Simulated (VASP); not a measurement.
# TiO2 in VASP: further runs

Aim: see how the results for TiO2 move with the level of theory and the settings. Levels: PBE, LDA, LDA+U, PBE+U. Tasks: single point.

Everything below comes from runs of VASP 6.6.1. Logs are shortened: lines on timing, memory, paths and dates and some standing lists are left out, and cuts for length are marked.

## (1) The cell of the first run

It takes space group I4/m (No. 87, tetragonal). Conventional cell: a = 8.702 Å, b = 8.702 Å, c = 3.851 Å, α = 90.00°, β = 90.00°, γ = 90.00°. Ti (site symmetry m) has 6 O at 1.80 to 2.26 Å within 2.4 Å. O (site symmetry m) has 4 Ti at 1.99 to 2.26 Å and 5 O at 2.62 to 2.67 Å within 2.7 Å. Within 2.4 Å of O (site symmetry m) lie 2 Ti at 1.80 to 1.81 Å.

## (2) Single point, PBE

File INCAR:

```
SYSTEM = TiO2
PREC = Accurate
ENCUT = 520
EDIFF = 1E-7
ISMEAR = -1
SIGMA = 0.05
LREAL = .FALSE.
LASPH = .TRUE.
NELM = 80
ALGO = Normal
ISIF = 2
LWAVE = .FALSE.
LCHARG = .FALSE.
GGA = PE
NBANDS = 60
```

File KPOINTS:

```
regular mesh
0
G
  6 6 6
  0 0 0
```

File POSCAR:

```
TiO2
1.0
   -4.3507577183      4.3507577183      1.9253067078
    4.3507577183     -4.3507577183      1.9253067078
    4.3507577183      4.3507577183     -1.9253067078
Ti O
4 8
Direct
    0.2922817050      0.9971447550      0.2894264600
    0.0028552450      0.2922817050      0.2951369500
    0.9971447550      0.7077182950      0.7048630500
    0.7077182950      0.0028552450      0.7105735400
    0.4988638250      0.8492152850      0.3480791100
    0.1616620200      0.1596026000      0.3212646200
    0.1507847150      0.4988638250      0.6496485400
    0.1596026000      0.8383379800      0.9979405800
    0.8403974000      0.1616620200      0.0020594200
    0.8492152850      0.5011361750      0.3503514600
    0.8383379800      0.8403974000      0.6787353800
    0.5011361750      0.1507847150      0.6519208900
```

Potentials or basis: VASP PAW PBE potentials, release 64 (Ti_sv, O).

The run is started by

```bash
$ cat potpaw_PBE.64/Ti_sv/POTCAR potpaw_PBE.64/O/POTCAR > POTCAR
$ mpirun -np 1 vasp_std > vasp.out
```

OUTCAR:

```text
SYSTEM = TiO2
   PREC = Accurate
   ENCUT = 520
   EDIFF = 1E-7
   ISMEAR = -1
   LREAL = .FALSE.
   LASPH = .TRUE.
   NELM = 80
   ISIF = 2
   GGA = PE

 ion  position               nearest neighbor table
   1  0.292  0.997  0.289-   8 1.80   6 1.81  10 1.99  10 1.99   5 2.21  12 2.26
   2  0.003  0.292  0.295-   6 1.80   9 1.81   5 1.99   5 1.99   7 2.21  10 2.26
   3  0.997  0.708  0.705-  11 1.80   8 1.81  12 1.99  12 1.99  10 2.21   7 2.26
   4  0.708  0.003  0.711-   9 1.80  11 1.81   7 1.99   7 1.99  12 2.21   5 2.26
   5  0.499  0.849  0.348-   2 1.99   2 1.99   1 2.21   4 2.26
   6  0.162  0.160  0.321-   2 1.80   1 1.81
   7  0.151  0.499  0.650-   4 1.99   4 1.99   2 2.21   3 2.26
   8  0.160  0.838  0.998-   1 1.80   3 1.81
   9  0.840  0.162  0.002-   4 1.80   2 1.81
  10  0.849  0.501  0.350-   1 1.99   1 1.99   3 2.21   2 2.26
  11  0.838  0.840  0.679-   3 1.80   4 1.81
  12  0.501  0.151  0.652-   3 1.99   3 1.99   4 2.21   1 2.26

  LATTYP: Found a body centered tetragonal cell.
 ALAT       =     8.7015154366
 C/A-ratio  =     0.4425221611

  Lattice vectors:

 A1 = (  -4.3507577183,   4.3507577183,   1.9253067078)
 A2 = (   4.3507577183,  -4.3507577183,   1.9253067078)
 A3 = (   4.3507577183,   4.3507577183,  -1.9253067078)

Analysis of symmetry for initial positions (statically):
=====================================================================
 Subroutine PRICEL returns:
 Original cell was already a primitive cell.

 Routine SETGRP: Setting up the symmetry group for a
 body centered tetragonal supercell.

 Subroutine GETGRP returns: Found  8 space group operations
 (whereof  8 operations were pure point group operations)
 out of a pool of 16 trial point group operations.

The static configuration has the point symmetry C_4h.

Analysis of symmetry for dynamics (positions and initial velocities):
=====================================================================
 Subroutine PRICEL returns:
 Original cell was already a primitive cell.

 Routine SETGRP: Setting up the symmetry group for a
 body centered tetragonal supercell.

 Subroutine GETGRP returns: Found  8 space group operations
 (whereof  8 operations were pure point group operations)
 out of a pool of 16 trial point group operations.

The dynamic configuration has the point symmetry C_4h.

 Subroutine INISYM returns: Found  8 space group operations
 (whereof  8 operations are pure point group operations),
 and found     1 'primitive' translations

----------------------------------------------------------------------------------------

                                     Primitive cell

  volume of cell :     145.7772

  direct lattice vectors                    reciprocal lattice vectors
    -4.350757718  4.350757718  1.925306708     0.000000000  0.114922511  0.259698882
     4.350757718 -4.350757718  1.925306708     0.114922511  0.000000000  0.259698882
     4.350757718  4.350757718 -1.925306708     0.114922511  0.114922511  0.000000000

  length of vectors
     6.447091698  6.447091698  6.447091698     0.283990656  0.283990656  0.162524973

  position of ions in fractional coordinates (direct lattice)
     0.292281705  0.997144755  0.289426460
     0.002855245  0.292281705  0.295136950
     0.997144755  0.707718295  0.704863050
     0.707718295  0.002855245  0.710573540
     0.498863825  0.849215285  0.348079110
     0.161662020  0.159602600  0.321264620
     0.150784715  0.498863825  0.649648540
     0.159602600  0.838337980  0.997940580
     0.840397400  0.161662020  0.002059420
     0.849215285  0.501136175  0.350351460
     0.838337980  0.840397400  0.678735380
     0.501136175  0.150784715  0.651920890

  ion indices of the primitive-cell ions
   primitive index   ion index
                 1           1
                 2           2
                 3           3
                 4           4
                 5           5
                 6           6
                 7           7
                 8           8
                 9           9
                10          10
                11          11
                12          12

----------------------------------------------------------------------------------------

 KPOINTS: regular mesh

Automatic generation of k-mesh.
 Grid dimensions read from file:
 generate k-points for:    6    6    6

 Generating k-lattice:

  Cartesian coordinates                     Fractional coordinates (reciprocal lattice)
     0.000000000  0.019153752  0.043283147     0.166666667  0.000000000  0.000000000
     0.019153752  0.000000000  0.043283147     0.000000000  0.166666667  0.000000000
     0.019153752  0.019153752  0.000000000     0.000000000  0.000000000  0.166666667

  Length of vectors
     0.047331776  0.047331776  0.027087496

  Shift w.r.t. Gamma in fractional coordinates (k-lattice)
     0.000000000  0.000000000  0.000000000

 Subroutine IBZKPT returns following result:
 ===========================================

 Found     36 irreducible k-points:

 Following reciprocal coordinates:
            Coordinates               Weight
  0.000000  0.000000  0.000000      1.000000
  0.166667 -0.000000  0.000000      8.000000
  0.333333 -0.000000  0.000000      8.000000
  0.500000 -0.000000  0.000000      4.000000
  0.166667  0.166667  0.000000      8.000000
  0.333333  0.166667  0.000000      8.000000
[... 16 lines left out ...]
 -0.333333  0.333333 -0.166667      4.000000
 -0.166667  0.333333  0.166667      8.000000
 [... further k-points ...]
   k-points           NKPTS =     36   k-points in BZ     NKDIM =     36   number of bands    NBANDS=     60
   number of dos      NEDOS =    301   number of ions     NIONS =     12
   total plane-waves  NPLWV = 110592
   dimension x,y,z NGX =    48 NGY =   48 NGZ =   48
   dimension x,y,z NGXF=    96 NGYF=   96 NGZF=   96
   ions per type =               4   8
   NGX,Y,Z   is equivalent  to a cutoff of  12.38, 12.38, 12.38 a.u.
   NGXF,Y,Z  is equivalent  to a cutoff of  24.75, 24.75, 24.75 a.u.
 SYSTEM =  TiO2
   PREC   = accura    normal or accurate (medium, high low for compatibility)
   ISTART =      0    job   : 0-new  1-cont  2-samecut
   ICHARG =      2    charge: 1-file 2-atom 10-const
   ISPIN  =      1    spin polarized calculation?
   LNONCOLLINEAR =      F non collinear calculations
   LSORBIT =      F    spin-orbit coupling
   LASPH  =      T    aspherical Exc in radial PAW
   ENCUT  =  520.0 eV  38.22 Ry    6.18 a.u.  11.99 11.99 11.99*2*pi/ulx,y,z
   NELM   =     80;   NELMIN=  2; NELMDL= -5     # of ELM steps
   EDIFF  = 0.1E-06   stopping-criterion for ELM
   LREAL  =      F    real-space projection
   EDIFFG = 0.1E-05   stopping-criterion for IOM
   NSW    =      0    number of steps for IOM
   IBRION =     -1    ionic relax: 0-MD 1-quasi-New 2-CG
   NFREE  =      0    steps in history (QN), initial steepest desc. (CG)
   ISIF   =      2    stress and relaxation
   ISYM   =      2    0-nonsym 1-usesym 2-fastsym
   POTIM  = 0.5000    time-step for ionic-motion
   TEBEG  =    0.0;   TEEND  =   0.0 temperature during run
   PSTRESS=    0.0 pullay stress
   NELECT =      96.0000    total number of electrons
   NUPDOWN=      -1.0000    fix difference up-down
   EMIN   =  10.00;   EMAX   =-10.00  energy-range for DOS
   EFERMI =   0.00;   METHOD = LEGACY
   ISMEAR =    -1;   SIGMA  =   0.05  broadening in eV -4-tet -1-fermi 0-gaus
   EFERMI_NEDOS =   21; number of points for ismear=-14 and -15
   IALGO  =     38    algorithm
   IMIX   =      4    mixing-type and parameters
     AMIX     =   0.40;   BMIX     =  1.00
     AMIX_MAG =   1.60;   BMIX_MAG =  1.00
  volume/ion in A,a.u.               =      12.15        81.98
  Fermi-wavevector in a.u.,A,eV,Ry     =   1.424302  2.691540 27.601261  2.028635
  Thomas-Fermi vector in A             =   2.544807
   LORBIT       =      0    0 simple, 1 ext, 2 COOP (PROOUT), +10 PAW based schemes
   GGA     = PE    functional components
   LHFCALC =     F    Hartree Fock is set to
   AEXX    =    0.0000 exact exchange contribution
   IVDW    =     0    specifies the selected vdW correction
   LEPSILON=     F    determine dielectric tensor
   LRPA    =     F    only Hartree local field effects (RPA)
 non-spin polarized calculation
  energy-cutoff  :      520.00
  volume of cell :      145.78
 maximum number of plane-waves:      3948
   NGX = 23   NGY = 23   NGZ = 23

 number of electron      95.9999992 magnetization

 Free energy of the ion-electron system (eV)
  ---------------------------------------------------
  ext. energy  EPLUGINS =         0.00000000
  ---------------------------------------------------
  free energy    TOTEN  =      -107.29393511 eV

  energy without entropy =     -107.29393511  energy(sigma->0) =     -107.29393511

 E-fermi :   3.6813     XC(G=0): -10.3170

 val. band max:        2.8558530557   @ k =   0.5000   0.5000   0.5000
 cond. band min:       4.4787208672   @ k =   0.0000   0.0000   0.0000
 fundamental gap:      1.6228678114
 Fermi energy:         3.6812579401

 k-point     1 :       0.0000    0.0000    0.0000
  band No.  band energies     occupation
      1     -53.5665      2.00000
      2     -53.5487      2.00000
      3     -53.5487      2.00000
      4     -53.5338      2.00000
      5     -29.9816      2.00000
      6     -29.9540      2.00000
[... 52 lines left out ...]
     59       7.4053      0.00000
     60       7.4584      0.00000

 k-point     2 :       0.1667   -0.0000    0.0000
  band No.  band energies     occupation
      1     -53.5639      2.00000
      2     -53.5482      2.00000
      3     -53.5482      2.00000
      4     -53.5355      2.00000
      5     -29.9717      2.00000
      6     -29.9519      2.00000
[... 1375 lines left out ...]
     59       7.4150      0.00000
     60       7.5727      0.00000

 k-point    24 :      -0.1667    0.3333    0.1667
  band No.  band energies     occupation
      1     -53.5620      2.00000
      2     -53.5483      2.00000
      3     -53.5483      2.00000
      4     -53.5374      2.00000
      5     -29.9519      2.00000
      6     -29.9376      2.00000
[... 52 lines left out ...]
     59       7.1108      0.00000
     60       7.5147      0.00000

 [... further k-points ...]

------------------------ aborting loop because EDIFF is reached ----------------------------------------

  FORCE on cell =-STRESS in cart. coord.  units (eV):
  Direction    XX          YY          ZZ          XY          YZ          ZX
  --------------------------------------------------------------------------------------
  -------------------------------------------------------------------------------------
  Total        1.8762209      1.8762209     -3.4573382      0.0000005      0.0000000      0.0000000
  in kB       20.6207676     20.6207676    -37.9981742      0.0000058      0.0000000      0.0000000
  external PRESSURE =       1.0811203 kB  Pullay stress =       0.0000000 kB

 VOLUME and BASIS-vectors are now :
 -----------------------------------------------------------------------------
  energy-cutoff  :      520.00
  volume of cell :      145.78
      direct lattice vectors                 reciprocal lattice vectors
    -4.350757718  4.350757718  1.925306708     0.000000000  0.114922511  0.259698882
     4.350757718 -4.350757718  1.925306708     0.114922511  0.000000000  0.259698882
     4.350757718  4.350757718 -1.925306708     0.114922511  0.114922511  0.000000000

 POSITION                                       TOTAL-FORCE (eV/Angst)
 -----------------------------------------------------------------------------------
      4.32591     -1.80746      1.92531        -0.015208      0.311998      0.000000
      2.54329      0.02484      0.00000         0.311998      0.015208      0.000000
      1.80746      4.32591      1.92531        -0.311998     -0.015208     -0.000000
      0.02484      6.15822      0.00000         0.015208     -0.311998     -0.000000
      3.03870     -0.00989      1.92531        -0.207844      0.018034     -0.000000
      1.38878      1.40670      0.00000         0.025551     -0.031642      0.000000
      4.34087      1.31206      0.00000         0.018034      0.207844     -0.000000
      7.29481      1.38878      0.00000         0.031642      0.025551      0.000000
     -2.94405      2.96197      1.92531        -0.031642     -0.025551     -0.000000
      0.00989      3.03870      1.92531        -0.018034     -0.207844     -0.000000
      2.96197      2.94405      1.92531        -0.025551      0.031642     -0.000000
      1.31206      4.36064      0.00000         0.207844     -0.018034     -0.000000
 -----------------------------------------------------------------------------------
    total drift:                               -0.000000     -0.000000      0.000000

  FREE ENERGIE OF THE ION-ELECTRON SYSTEM (eV)
  ---------------------------------------------------
  free  energy   TOTEN  =      -107.2939351123 eV

  energy  without entropy=     -107.2939351092  energy(sigma->0) =     -107.29393511
```

It took 14 min on 1 thread of Intel Xeon Platinum 8375C at 2.90GHz (Ice Lake), shared host; peak memory 0.44 GiB.

What came out:

* Free energy: -107.2939 eV
* Pressure: 0.1 GPa
* Largest force: 0.312 eV/Å
* Band gap on the k mesh: 1.62 eV (least direct gap 2.27 eV)

Forces in eV/Å, atoms in the order of the input:
```
Ti  -0.015  0.312  0.000
Ti   0.312  0.015  0.000
Ti  -0.312 -0.015  0.000
Ti   0.015 -0.312  0.000
O   -0.208  0.018  0.000
O    0.026 -0.032  0.000
O    0.018  0.208  0.000
O    0.032  0.026  0.000
O   -0.032 -0.026  0.000
O   -0.018 -0.208  0.000
O   -0.026  0.032  0.000
O    0.208 -0.018  0.000
```

Caveat: the stress differs along the axes, from -4 to 2 GPa. A k mesh can miss the band edges.

## (3) Single point, LDA

This run uses another cell than the first one, of 11.45 Å³/atom.

File INCAR:

```
SYSTEM = TiO2
PREC     = Accurate       ! precision mode
ENCUT    = 520            ! plane-wave cutoff, eV
EDIFF    = 1E-7           ! SCF threshold, eV
ISMEAR   = -1             ! smearing method
SIGMA    = 0.05           ! smearing width, eV
LREAL    = .FALSE.        ! projectors in reciprocal space
LASPH    = .TRUE.         ! aspherical terms in the spheres
NELM     = 60             ! most SCF steps
ALGO     = Normal         ! electronic algorithm
ISIF     = 2              ! what is computed and relaxed
LWAVE    = .FALSE.        ! write WAVECAR
LCHARG   = .FALSE.        ! write CHGCAR
GGA      = CA             ! functional
NBANDS   = 60             ! bands
```

File KPOINTS:

```
Automatic mesh
0
G
  8 8 8
  0 0 0
```

File POSCAR:

```
TiO2
1.0
   -4.2871673685      4.2871673685      1.8684936709
    4.2871673685     -4.2871673685      1.8684936709
    4.2871673685      4.2871673685     -1.8684936709
Ti O
4 8
Direct
    0.2930756265      0.9991336613      0.2922092878
    0.0008663387      0.2930756265      0.2939419652
    0.9991336613      0.7069243735      0.7060580348
    0.7069243735      0.0008663387      0.7077907122
    0.4998075114      0.8494419048      0.3492494162
    0.1619352217      0.1613472684      0.3232824901
    0.1505580952      0.4998075114      0.6503656066
    0.1613472684      0.8380647783      0.9994120467
    0.8386527316      0.1619352217      0.0005879533
    0.8494419048      0.5001924886      0.3496343934
    0.8380647783      0.8386527316      0.6767175099
    0.5001924886      0.1505580952      0.6507505838
```

Potentials or basis: VASP PAW LDA potentials, release 64 (Ti_sv, O).

The run is started by

```bash
$ cat potpaw_LDA.64/Ti_sv/POTCAR potpaw_LDA.64/O/POTCAR > POTCAR
$ mpirun -np 1 vasp_std > vasp.out
```

It took 16 min on 1 thread of Intel Xeon Platinum 8259CL at 2.50GHz (Skylake/Cascade Lake), shared host; peak memory 0.57 GiB.

The run converged. Its results:

| Quantity | Value |
| --- | --- |
| Free energy | -117.0605 eV |
| Pressure | 1.3 GPa |
| Largest force | 0.152 eV/Å |
| Band gap on the k mesh | 1.49 eV (least direct gap 2.26 eV) |

Forces in eV/Å, atoms in the order of the input:
```
Ti   0.004  0.152  0.000
Ti   0.152 -0.004  0.000
Ti  -0.152  0.004  0.000
Ti  -0.004 -0.152  0.000
O    0.006  0.000  0.000
O    0.013  0.019  0.000
O    0.000 -0.006  0.000
O   -0.019  0.013  0.000
O    0.019 -0.013  0.000
O    0.000  0.006  0.000
O   -0.013 -0.019  0.000
O   -0.006  0.000  0.000
```

Stress tensor (GPa, compression positive):
```
1.49 0.00 0.00
0.00 1.49 0.00
0.00 0.00 1.04
```

Levels at points of the mesh, in eV from the valence-band top:
```tsv
k point	band 44	band 45	band 46	band 47	band 48	band 49	band 50	band 51	band 52	band 53
(0.00, 0.00, 0.00)	-1.13	-1.00	-0.98	-0.98	-0.77	1.49	3.07	3.07	3.18	3.49
(0.50, 0.00, 0.00)	-1.13	-0.85	-0.80	-0.74	-0.39	2.88	3.25	3.32	3.39	3.61
(0.50, 0.50, 0.00)	-1.35	-1.16	-1.01	-0.96	-0.74	2.23	2.54	2.77	3.35	3.72
(0.50, 0.50, 0.50)	-1.41	-1.23	-1.23	-1.22	0.00	2.89	2.89	2.97	3.17	3.51
```

A k mesh can miss the band edges.

## (4) Single point, LDA+U

This run uses another cell than the first one, of 11.91 Å³/atom.

File INCAR:

```
SYSTEM = TiO2
PREC = Accurate ; ENCUT = 520
EDIFF = 1E-6 ; ISMEAR = -1
SIGMA = 0.05 ; LREAL = .False.
LASPH = .True. ; NELM = 150
ALGO = Normal ; ISIF = 2
LWAVE = .False. ; LCHARG = .True.
LMAXMIX = 4 ; LDAU = .True.
LDAUTYPE = 2 ; LDAUL = 2 -1
LDAUU = 3 0 ; LDAUJ = 0 0
LDAUPRINT = 1 ; LVHAR = .True.
NBANDS = 60 ; KPAR = 2
```

File KPOINTS:

```
Automatic mesh
0
Gamma
  8 8 8
  0 0 0
```

File POSCAR:

```
TiO2
1.0
   -4.3507577183      4.3507577183      1.8875555959
    4.3507577183     -4.3507577183      1.8875555959
    4.3507577183      4.3507577183     -1.8875555959
Ti O
4 8
Direct
    0.2922817050      0.9971447550      0.2894264600
    0.0028552450      0.2922817050      0.2951369500
    0.9971447550      0.7077182950      0.7048630500
    0.7077182950      0.0028552450      0.7105735400
    0.4988638250      0.8492152850      0.3480791100
    0.1616620200      0.1596026000      0.3212646200
    0.1507847150      0.4988638250      0.6496485400
    0.1596026000      0.8383379800      0.9979405800
    0.8403974000      0.1616620200      0.0020594200
    0.8492152850      0.5011361750      0.3503514600
    0.8383379800      0.8403974000      0.6787353800
    0.5011361750      0.1507847150      0.6519208900
```

The run is started by

```bash
$ cat potpaw_LDA.64/Ti_sv/POTCAR potpaw_LDA.64/O/POTCAR > POTCAR
$ mpirun -np 2 vasp_std > vasp.out
```

Wall time 8.4 min (2 MPI ranks of Intel Xeon 6975P-C (Granite Rapids), shared host); peak memory 0.56 GiB.

Results (log left out):

| Item | Value |
| --- | --- |
| Free energy | -108.2545 eV |
| Pressure | -1.2 GPa |
| Largest force | 0.352 eV/Å |
| Band gap on the k mesh | 1.85 eV (least direct gap 2.57 eV) |

Forces on the atoms (eV/Å):
```
Ti   0.021  0.351  0.000
Ti   0.351 -0.021  0.000
Ti  -0.351  0.021  0.000
Ti  -0.021 -0.351  0.000
O    0.168  0.016  0.000
O    0.028  0.039  0.000
O    0.016 -0.168  0.000
O   -0.039  0.028  0.000
O    0.039 -0.028  0.000
O   -0.016  0.168  0.000
O   -0.028 -0.039  0.000
O   -0.168 -0.016  0.000
```

Stress tensor (GPa, compression positive):
```
-1.66  0.00  0.00
 0.00 -1.66  0.00
 0.00  0.00 -0.38
```

Levels at points of the mesh, in eV from the valence-band top:
```tsv
k point	band 45	band 46	band 47	band 48	band 49	band 50	band 51	band 52
(0.00, 0.00, 0.00)	-1.06	-1.04	-1.04	-0.72	1.85	3.24	3.24	3.34
(0.50, 0.00, 0.00)	-0.86	-0.79	-0.75	-0.38	3.05	3.42	3.49	3.55
(0.50, 0.50, 0.00)	-1.29	-1.03	-0.99	-0.68	2.48	2.81	2.96	3.57
(0.50, 0.50, 0.50)	-1.34	-1.27	-1.27	0.00	3.07	3.13	3.13	3.42
```

Eigenvalues of the final occupation matrices:
| site | spin | trace | eigenvalues |
| --- | --- | --- | --- |
| site 1 d | 1 | 0.88 | 0.11 0.13 0.13 0.25 0.26 |
| site 1 d | 2 | 0.88 | 0.11 0.13 0.13 0.25 0.26 |
| site 2 d | 1 | 0.88 | 0.11 0.13 0.13 0.25 0.26 |
| site 2 d | 2 | 0.88 | 0.11 0.13 0.13 0.25 0.26 |
| site 3 d | 1 | 0.88 | 0.11 0.13 0.13 0.25 0.26 |
| site 3 d | 2 | 0.88 | 0.11 0.13 0.13 0.25 0.26 |
| site 4 d | 1 | 0.88 | 0.11 0.13 0.13 0.25 0.26 |
| site 4 d | 2 | 0.88 | 0.11 0.13 0.13 0.25 0.26 |

[end of part 1 of 2]
